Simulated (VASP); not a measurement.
# SiAu3 (P1) in VASP: single point with PBE+D4

Aim: the single point of SiAu3 with PBE+D4.

Program: VASP 6.6.1. These are calculated values, not measurements. Logs are shortened: lines on timing, memory, paths and dates and some standing lists are left out, and cuts for length are marked.

### 1 The cell of the first run

The typed cell holds 4 atoms: a = 4.621 Å, b = 4.583 Å, c = 4.639 Å, α = 61.49°, β = 62.07°, γ = 61.89°.

### 2 Single point, PBE+D4

INCAR reads:

```
SYSTEM = SiAu3
PREC = Accurate
ENCUT = 520
EDIFF = 1E-6
ISMEAR = -1
SIGMA = 0.05
LREAL = .False.
LASPH = .True.
NELM = 80
ALGO = Normal
ISIF = 2
LWAVE = .False.
LCHARG = .False.
GGA = PE
IVDW = 13
NBANDS = 26
```

KPOINTS reads:

```
Automatic mesh
0
Gamma
  5 5 5
  0 0 0
```

POSCAR reads:

```
SiAu3
1.0
   -0.1010600000      3.2716300000      3.2613600000
    3.2532300000     -0.0670900000      3.2273900000
    3.2873300000      3.2717500000     -0.1011900000
Si Au
1 3
Direct
    0.9954400000      0.0003400000      0.0004500000
    0.2506700000      0.2404900000      0.2536800000
    0.7535900000      0.7540200000      0.7520500000
    0.5002000000      0.5028500000      0.4962200000
```

Potentials or basis: VASP PAW PBE potentials, release 64 (Si, Au).

Command:

```bash
> cat potpaw_PBE.64/Si/POTCAR potpaw_PBE.64/Au/POTCAR > POTCAR
> mpirun -np 1 vasp_std > vasp.out
```

OUTCAR:

```text
SYSTEM = SiAu3
   PREC = Accurate
   ENCUT = 520
   EDIFF = 1E-6
   ISMEAR = -1
   LREAL = .False.
   LASPH = .True.
   NELM = 80
   ISIF = 2
   GGA = PE
   IVDW = 13

 ion  position               nearest neighbor table
   1  0.995  0.000  0.000-   3 2.74   2 2.78   3 2.88   2 2.88   2 2.89   2 2.90   3 2.91   3 2.93
                             4 3.27   4 3.30   4 3.31   4 3.32   4 3.32   4 3.33
   2  0.251  0.240  0.254-   1 2.78   4 2.80   4 2.82   1 2.88   1 2.89   1 2.90   4 2.91   4 2.93
                             3 3.24   3 3.28   3 3.30   3 3.31   3 3.35   3 3.36
   3  0.754  0.754  0.752-   1 2.74   4 2.82   4 2.86   1 2.88   4 2.88   4 2.89   1 2.91   1 2.93
                             2 3.24   2 3.28   2 3.30   2 3.31   2 3.35   2 3.36
   4  0.500  0.503  0.496-   2 2.80   2 2.82   3 2.82   3 2.86   3 2.88   3 2.89   2 2.91   2 2.93
                             1 3.27   1 3.30   1 3.31   1 3.32   1 3.32   1 3.33

  LATTYP: Found a triclinic cell.
 ALAT       =     7.9260265751
 B/A-ratio  =     0.5852979069
 C/A-ratio  =     0.5971223325
 COS(alpha) =     0.0048569354
 COS(beta)  =     0.2967895434
 COS(gamma) =     0.8612971013

  Lattice vectors:

 A1 = (  -6.5405600000,  -3.2046600000,  -3.1262000000)
 A2 = (  -3.2873300000,  -3.2717500000,   0.1011900000)
 A3 = (  -3.3542900000,   3.3387200000,   0.0339700000)

Analysis of symmetry for initial positions (statically):
=====================================================================
 Subroutine PRICEL returns:
 Original cell was already a primitive cell.

 Routine SETGRP: Setting up the symmetry group for a
 triclinic supercell.

 Subroutine GETGRP returns: Found  1 space group operations
 (whereof  1 operations were pure point group operations)
 out of a pool of  2 trial point group operations.

The static configuration has the point symmetry C_1 .

Analysis of symmetry for dynamics (positions and initial velocities):
=====================================================================
 Subroutine PRICEL returns:
 Original cell was already a primitive cell.

 Routine SETGRP: Setting up the symmetry group for a
 triclinic supercell.

 Subroutine GETGRP returns: Found  1 space group operations
 (whereof  1 operations were pure point group operations)
 out of a pool of  2 trial point group operations.

The dynamic configuration has the point symmetry C_1 .

 Subroutine INISYM returns: Found  1 space group operations
 (whereof  1 operations are pure point group operations),
 and found     1 'primitive' translations

----------------------------------------------------------------------------------------

                                     Primitive cell

  volume of cell :      72.2862

  direct lattice vectors                    reciprocal lattice vectors
    -0.101060000  3.271630000  3.261360000    -0.145981223  0.151324789  0.150295711
     3.253230000 -0.067090000  3.227390000     0.152192458 -0.148174117  0.153356715
     3.287330000  3.271750000 -0.101190000     0.149096704  0.151289151 -0.147145489

  length of vectors
     4.620632536  4.583017861  4.639086764     0.258454077  0.261985487  0.258398973

  position of ions in fractional coordinates (direct lattice)
     0.995440000  0.000340000  0.000450000
     0.250670000  0.240490000  0.253680000
     0.753590000  0.754020000  0.752050000
     0.500200000  0.502850000  0.496220000

  ion indices of the primitive-cell ions
   primitive index   ion index
                 1           1
                 2           2
                 3           3
                 4           4

----------------------------------------------------------------------------------------

 KPOINTS: Automatic mesh

Automatic generation of k-mesh.
 Grid dimensions read from file:
 generate k-points for:    5    5    5

 Generating k-lattice:

  Cartesian coordinates                     Fractional coordinates (reciprocal lattice)
    -0.029196245  0.030264958  0.030059142     0.200000000  0.000000000 -0.000000000
     0.030438492 -0.029634823  0.030671343     0.000000000  0.200000000  0.000000000
     0.029819341  0.030257830 -0.029429098     0.000000000  0.000000000  0.200000000

  Length of vectors
     0.051690815  0.052397097  0.051679795

  Shift w.r.t. Gamma in fractional coordinates (k-lattice)
     0.000000000  0.000000000  0.000000000

 Subroutine IBZKPT returns following result:
 ===========================================

 Found     63 irreducible k-points:

 Following reciprocal coordinates:
            Coordinates               Weight
  0.000000  0.000000  0.000000      1.000000
  0.200000  0.000000  0.000000      2.000000
  0.400000  0.000000  0.000000      2.000000
  0.000000  0.200000 -0.000000      2.000000
  0.200000  0.200000  0.000000      2.000000
  0.400000  0.200000  0.000000      2.000000
[... 16 lines left out ...]
 -0.200000  0.200000  0.200000      2.000000
 -0.000000  0.400000  0.200000      2.000000
 [... further k-points ...]
   k-points           NKPTS =     63   k-points in BZ     NKDIM =     63   number of bands    NBANDS=     26
   number of dos      NEDOS =    301   number of ions     NIONS =      4
   total plane-waves  NPLWV =  46656
   dimension x,y,z NGX =    36 NGY =   36 NGZ =   36
   dimension x,y,z NGXF=    72 NGYF=   72 NGZF=   72
   ions per type =               1   3
   NGX,Y,Z   is equivalent  to a cutoff of  12.95, 13.06, 12.90 a.u.
   NGXF,Y,Z  is equivalent  to a cutoff of  25.90, 26.12, 25.80 a.u.
 SYSTEM =  SiAu3
   PREC   = accura    normal or accurate (medium, high low for compatibility)
   ISTART =      0    job   : 0-new  1-cont  2-samecut
   ICHARG =      2    charge: 1-file 2-atom 10-const
   ISPIN  =      1    spin polarized calculation?
   LNONCOLLINEAR =      F non collinear calculations
   LSORBIT =      F    spin-orbit coupling
   LASPH  =      T    aspherical Exc in radial PAW
   ENCUT  =  520.0 eV  38.22 Ry    6.18 a.u.   8.59  8.52  8.63*2*pi/ulx,y,z
   NELM   =     80;   NELMIN=  2; NELMDL= -5     # of ELM steps
   EDIFF  = 0.1E-05   stopping-criterion for ELM
   LREAL  =      F    real-space projection
   EDIFFG = 0.1E-04   stopping-criterion for IOM
   NSW    =      0    number of steps for IOM
   IBRION =     -1    ionic relax: 0-MD 1-quasi-New 2-CG
   NFREE  =      0    steps in history (QN), initial steepest desc. (CG)
   ISIF   =      2    stress and relaxation
   ISYM   =      2    0-nonsym 1-usesym 2-fastsym
   POTIM  = 0.5000    time-step for ionic-motion
   TEBEG  =    0.0;   TEEND  =   0.0 temperature during run
   PSTRESS=    0.0 pullay stress
   NELECT =      37.0000    total number of electrons
   NUPDOWN=      -1.0000    fix difference up-down
   EMIN   =  10.00;   EMAX   =-10.00  energy-range for DOS
   EFERMI =   0.00;   METHOD = LEGACY
   ISMEAR =    -1;   SIGMA  =   0.05  broadening in eV -4-tet -1-fermi 0-gaus
   EFERMI_NEDOS =   21; number of points for ismear=-14 and -15
   IALGO  =     38    algorithm
   IMIX   =      4    mixing-type and parameters
     AMIX     =   0.40;   BMIX     =  1.00
     AMIX_MAG =   1.60;   BMIX_MAG =  1.00
  volume/ion in A,a.u.               =      18.07       121.95
  Fermi-wavevector in a.u.,A,eV,Ry     =   1.309555  2.474700 23.333088  1.714934
  Thomas-Fermi vector in A             =   2.440145
   LORBIT       =      0    0 simple, 1 ext, 2 COOP (PROOUT), +10 PAW based schemes
   GGA     = PE    functional components
   LHFCALC =     F    Hartree Fock is set to
   AEXX    =    0.0000 exact exchange contribution
   IVDW    =    13    specifies the selected vdW correction
   LEPSILON=     F    determine dielectric tensor
   LRPA    =     F    only Hartree local field effects (RPA)
 non-spin polarized calculation
  energy-cutoff  :      520.00
  volume of cell :       72.29
 maximum number of plane-waves:      1960
 NGX is ok and might be reduce to    36
   NGX = 17   NGY = 17   NGZ = 17

 number of electron      37.0000000 magnetization

 Free energy of the ion-electron system (eV)
  ---------------------------------------------------
  ext. energy  EPLUGINS =         0.00000000
  ---------------------------------------------------
  free energy    TOTEN  =       -14.29473737 eV

  energy without entropy =      -14.27262033  energy(sigma->0) =      -14.28367885

 E-fermi :   8.7801     XC(G=0): -11.8574

 val. band max:        8.7756456831   @ k =   0.4000   0.0000   0.2000
 cond. band min:       8.7962473062   @ k =  -0.2000  -0.2000   0.4000
 fundamental gap:      0.0206016232
 Fermi energy:         8.7800825638

 k-point     1 :       0.0000    0.0000    0.0000
  band No.  band energies     occupation
      1      -2.1584      2.00000
      2       2.4555      2.00000
      3       2.4649      2.00000
      4       2.6247      2.00000
      5       2.6753      2.00000
      6       2.6857      2.00000
[... 18 lines left out ...]
     25      14.7672      0.00000
     26      14.8277      0.00000

 k-point     2 :       0.2000    0.0000    0.0000
  band No.  band energies     occupation
      1      -1.7377      2.00000
      2       2.2635      2.00000
      3       2.4180      2.00000
      4       2.4489      2.00000
      5       2.8761      2.00000
      6       2.9438      2.00000
[... 18 lines left out ...]
     25      15.1426      0.00000
     26      15.4644      0.00000

 k-point     3 :       0.4000    0.0000    0.0000
  band No.  band energies     occupation
      1      -0.6954      2.00000
      2       1.4127      2.00000
      3       2.5520      2.00000
      4       2.6131      2.00000
      5       3.0082      2.00000
      6       3.0383      2.00000
[... 18 lines left out ...]
     25      16.4748      0.00000
     26      16.8340      0.00000

 k-point     4 :       0.0000    0.2000   -0.0000
  band No.  band energies     occupation
      1      -1.7244      2.00000
      2       2.2403      2.00000
      3       2.4151      2.00000
      4       2.4365      2.00000
      5       2.8974      2.00000
      6       2.9705      2.00000
[... 18 lines left out ...]
     25      15.0851      0.00000
     26      15.4113      0.00000

 k-point     5 :       0.2000    0.2000    0.0000
  band No.  band energies     occupation
      1      -1.5757      2.00000
      2       1.7710      2.00000
      3       2.6840      2.00000
      4       2.7242      2.00000
      5       2.8384      2.00000
      6       2.9376      2.00000
[... 18 lines left out ...]
     25      15.5626      0.00000
     26      16.9881      0.00000

 k-point     6 :       0.4000    0.2000    0.0000
  band No.  band energies     occupation
      1      -0.7567      2.00000
      2       1.4362      2.00000
      3       2.5907      2.00000
      4       2.8455      2.00000
      5       2.8831      2.00000
      6       2.9680      2.00000
[... 427 lines left out ...]
 k-point    21 :       0.4000    0.2000    0.2000
  band No.  band energies     occupation
      1      -1.0412      2.00000
      2       1.7475      2.00000
      3       2.4604      2.00000
      4       2.8015      2.00000
      5       2.9890      2.00000
      6       3.2187      2.00000
[... 18 lines left out ...]
     25      15.1720      0.00000
     26      16.8261      0.00000

 k-point    22 :      -0.4000    0.2000    0.2000
  band No.  band energies     occupation
      1      -0.2552      2.00000
      2       1.4256      2.00000
      3       2.4690      2.00000
      4       2.7515      2.00000
      5       2.8176      2.00000
      6       3.0590      2.00000
[... 18 lines left out ...]
     25      16.0789      0.00000
     26      16.2322      0.00000

 k-point    23 :      -0.2000    0.2000    0.2000
  band No.  band energies     occupation
      1      -0.8009      2.00000
      2       1.5044      2.00000
      3       2.5546      2.00000
      4       2.8391      2.00000
      5       2.9074      2.00000
      6       2.9758      2.00000
[... 18 lines left out ...]
     25      16.6549      0.00000
     26      17.4232      0.00000

 k-point    24 :      -0.0000    0.4000    0.2000
  band No.  band energies     occupation
      1      -0.7416      2.00000
      2       1.4632      2.00000
      3       2.5874      2.00000
      4       2.7906      2.00000
      5       2.8193      2.00000
      6       3.0143      2.00000
[... 18 lines left out ...]
     25      16.2113      0.00000
     26      17.4409      0.00000

 [... further k-points ...]

------------------------ aborting loop because EDIFF is reached ----------------------------------------

  DFT-D4 for vdW energy calculation

  Edisp (eV):   -2.23702

  FORCE on cell =-STRESS in cart. coord.  units (eV):
  Direction    XX          YY          ZZ          XY          YZ          ZX
  --------------------------------------------------------------------------------------
  -------------------------------------------------------------------------------------
  Total      -3.21003    -3.46126    -3.47519    -0.04025     0.03573     0.02156
  in kB     -71.14833   -76.71662   -77.02528    -0.89201     0.79190     0.47796
  external pressure =      -74.96 kB  Pullay stress =        0.00 kB

 VOLUME and BASIS-vectors are now :
 -----------------------------------------------------------------------------
  energy-cutoff  :      520.00
  volume of cell :       72.29
      direct lattice vectors                 reciprocal lattice vectors
    -0.101060000  3.271630000  3.261360000    -0.145981223  0.151324789  0.150295711
     3.253230000 -0.067090000  3.227390000     0.152192458 -0.148174117  0.153356715
     3.287330000  3.271750000 -0.101190000     0.149096704  0.151289151 -0.147145489

 POSITION                                       TOTAL-FORCE (eV/Angst)
 -----------------------------------------------------------------------------------
     -0.09801      3.25816      3.24754         0.038174     -0.014222     -0.018519
      1.59097      1.63394      1.56801        -0.055668     -0.283875      0.010008
      4.84908      4.87540      4.81514         0.024879      0.147674      0.044092
      3.21658      3.22624      3.20401        -0.007385      0.150423     -0.035581
 -----------------------------------------------------------------------------------
    total drift:                                0.000065      0.000004      0.000084

  FREE ENERGIE OF THE ION-ELECTRON SYSTEM (eV)
  ---------------------------------------------------
  free  energy   TOTEN  =       -16.5317617222 eV

  energy  without entropy=      -16.5096446829  energy(sigma->0) =      -16.52070320
```

Run time: 89 s. Hardware: 1 thread of Intel Xeon 6975P-C, shared host; peak memory 0.26 GiB.

What came out:

| Quantity | Value |
| --- | --- |
| Free energy | -16.5318 eV |
| Pressure | -7.5 GPa |
| Largest force | 0.289 eV/Å |
| Dispersion energy per atom | -0.559 eV |

Forces on the atoms (eV/Å):
```
Si   0.038 -0.014 -0.019
Au  -0.056 -0.284  0.010
Au   0.025  0.148  0.044
Au  -0.007  0.150 -0.036
```

Stress tensor (GPa, compression positive):
```
-7.11 -0.09  0.05
-0.09 -7.67  0.08
 0.05  0.08 -7.70
```

Levels at points of the mesh, in eV from the Fermi level:
| k point | band 17 | band 18 | band 19 | band 20 | band 21 | band 22 |
| --- | --- | --- | --- | --- | --- | --- |
| (0.00, 0.00, 0.00) | -2.11 | 1.43 | 1.54 | 1.58 | 2.31 | 3.63 |

Caveat: spin-orbit coupling is left out, which moves the levels of the heavy elements; pairwise dispersion overbinds metals, which lowers pressure and volume.
